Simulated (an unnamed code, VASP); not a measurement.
# CaF2 in VASP and in the unnamed code

```xyz
3
Lattice="3.7744 0.0000 0.0000 0.0000 3.7744 0.0000 0.0000 0.0000 3.0429" Properties=species:S:1:pos:R:3 pbc="T T T"
Ca    0.0000    0.0000    1.5215
F     1.8872    0.0000    0.0000
F     0.0000    1.8872    0.0000
```

Alike in both runs: task single point; functional PBEsol; k mesh 7 × 7 × 9; occupations fermi-dirac, width 0.05 eV; no spin polarisation.

```csv
,VASP,unnamed code
version,VASP 6.6.1,unnamed code
potentials or method,"VASP PAW PBE potentials, release 64 (Ca_sv, F)",unnamed-code PAW
plane-wave cutoff (eV),600,420
valence electrons in the cell,24,24
```

VASP gave:

* gap on the k mesh at the Fermi level (eV): 5.09
* least direct gap on the mesh (eV): 5.62
* pressure (GPa): -5.0
* traceless stress, the component that is largest in VASP (GPa): -0.25

Problem. Which values does the unnamed code return?

Solution. gap on the k mesh at the Fermi level (eV): 5.10; least direct gap on the mesh (eV): 5.63; pressure (GPa): -5.1; traceless stress, the component that is largest in VASP (GPa): -0.35.

VASP's potentials were made for PBE, not for PBEsol. The functional is the same, so the differences come from potentials, cutoffs and numerics.

Noted on the unnamed code's run: odd divisions of the mesh miss points on the zone boundary, where band edges often lie, so the gap on the mesh can be too wide.

How long it took:

|  | VASP | unnamed code |
| --- | --- | --- |
| wall time | not given | 1.9 s |
| run on | 1 core | 2 threads |
| processor | AMD EPYC 9R45 (Zen 5) | Intel Xeon at 2.7 GHz |
| launch command | `mpirun -np 1 vasp_std > vasp.out` | `dft run input.yaml --threads 2 --pin off --max-ram 5632MiB --backend cpu --events-out ev --progress --plain --runs-dir out` |

Each time is that of a single run on a host shared with other jobs, which can slow it. A run may also have computed things that aren't shown. The unnamed code was a development build. These times show the scale of the cost.
